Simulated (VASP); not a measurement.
A run of VASP 6.6.1:

The input INCAR:

```
PREC = Accurate
ENCUT = 400
EDIFF = 1E-6
ISMEAR = 0
SIGMA = 0.04
LREAL = F
LASPH = T
NELM = 120
ALGO = Normal
ISIF = 2
LWAVE = F
LCHARG = F
LDIPOL = T
IDIPOL = 3
DIPOL = 0.5 0.5 0.565
GGA = PS
IVDW = 13
NBANDS = 32
GGA_COMPAT = F
NELMDL = -8
```

The input KPOINTS:

```
regular mesh
0
Gamma
  9 9 1
```

The input POSCAR:

```
Bi2Se3
1.0
    0.0000000000      4.0769159791      0.0000000000
   -3.5307128070     -2.0384579896      0.0000000000
    0.0000000000      0.0000000000     25.2200000000
Se Bi
3 2
Direct
    0.6666666667      0.3333333333      0.4267810838
   -0.0000000374     -0.0000000297      0.5646215887
    0.3333332888      0.6666666289      0.7030478371
    0.3333333499      0.6666666862      0.4890157230
    0.6666666334      0.3333333045      0.6408056381
```

Potentials or basis: VASP PAW PBE potentials, release 64 (Se, Bi_d).

Run with:

```sh
$ cat potpaw_PBE.64/Se/POTCAR potpaw_PBE.64/Bi_d/POTCAR > POTCAR
$ mpirun -np 1 vasp_std > vasp.out
```

Hardware: 1 thread of Intel(R) Xeon(R) Processor (Emerald Rapids) (shared host).

Problem. How long does it take, and how much memory?

Solution. Wall time 3.3 min on 1 thread of Intel(R) Xeon(R) Processor (Emerald Rapids), with other jobs on the host, peak memory 0.4 GiB. Counts: scf iterations 24, k points 12.
